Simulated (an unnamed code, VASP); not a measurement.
# Ru2F: VASP beside the unnamed code

```
Ru F
1.0
     2.68569   -0.03131   -0.05221
     0.06899    4.89154    0.06932
     0.15232    1.58205    6.19517
Ru F
4 2
Direct
  0.24944 0.19864 0.90341
  0.75033 0.78394 0.45895
  0.75056 0.80136 0.09659
  0.24967 0.21606 0.54105
  0.75036 0.60157 0.82373
  0.24964 0.39843 0.17627
```

Change from the starting cell: the structure that the rattled cell fell into.

Alike in both runs: functional PBE; k mesh 6 × 4 × 4; occupations gaussian, width 0.1 eV; no spin polarisation.

The unnamed code relaxed the structure, and its values are those at the end. VASP's run is a single point on that final structure, the one shown.

|  | VASP | unnamed code |
| --- | --- | --- |
| version | VASP 6.6.1 | unnamed code |
| potentials or method | VASP PAW PBE potentials, release 64 (Ru_pv, F) | scalar-relativistic, plane waves, PAW |
| plane-wave cutoff (eV) | 520 | 420 |
| valence electrons in the cell | 70 | 78 |

|  | VASP | unnamed code | unnamed code less VASP |
| --- | --- | --- | --- |
| gap on the k mesh at the Fermi level (eV) | none | none | - |
| pressure (GPa) | 0.2 | 0.1 | -0.12 |
| rms of the force components (eV/Å) | 0.039 | 0.008 | -0.0317 |

A gap of «none» marks a metal or a gap that the smearing closes. With one functional, cell and mesh, what is left measures potentials, basis and numerics. VASP's potentials hold 70 valence electrons a cell and the unnamed code's 78, so a difference there can come from the potentials and not from the codes.

The k mesh is coarse, so the values compare programs but aren't converged.

Run times:

- unnamed code: 62 s of wall time on 1 thread of an Intel Xeon Platinum 8488C (Sapphire Rapids), started by `dft run input.yaml --threads 1 --pin off --max-ram 2560MiB --backend cpu --events-out ev --progress --plain --runs-dir out`.

Each run was timed once on a shared host, so it is rough. The unnamed code's time covers its whole relaxation, of 9 steps. The unnamed code was a development build. These times show the scale of the cost.
